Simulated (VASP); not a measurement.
A run of VASP 6.6.1:

Contents of INCAR:

```
PREC = Accurate ; ENCUT = 500
EDIFF = 1E-6 ; ISMEAR = 0
SIGMA = 0.1 ; LREAL = F
LASPH = T ; NELM = 120
ALGO = Normal ; ISIF = 2
LWAVE = F ; LCHARG = F
GGA = PS ; NBANDS = 11
GGA_COMPAT = F
```

Contents of KPOINTS:

```
regular mesh
0
Gamma
  16 16 16
```

The input POSCAR:

```
HCl
1.0
    0.0000000000      2.2215638691      2.2215638691
    2.2215638691      0.0000000000      2.2215638691
    2.2215638691      2.2215638691      0.0000000000
H Cl
1 1
Direct
    0.0000000000      0.0000000000      0.0000000000
    0.5000000000      0.5000000000      0.5000000000
```

Potentials or basis: VASP PAW PBE potentials, release 64 (H, Cl).

The run is started by

```bash
$ cat potpaw_PBE.64/H/POTCAR potpaw_PBE.64/Cl/POTCAR > POTCAR
$ mpirun -np 1 vasp_std > vasp.out
```

Hardware: 1 thread of Intel Xeon 8481C, with other jobs on the host.

Estimate the wall time of this run.

It took 12 s on 1 thread of Intel Xeon 8481C (shared host), peak memory 0.16 GiB. Counts: scf iterations 11, k points 145.
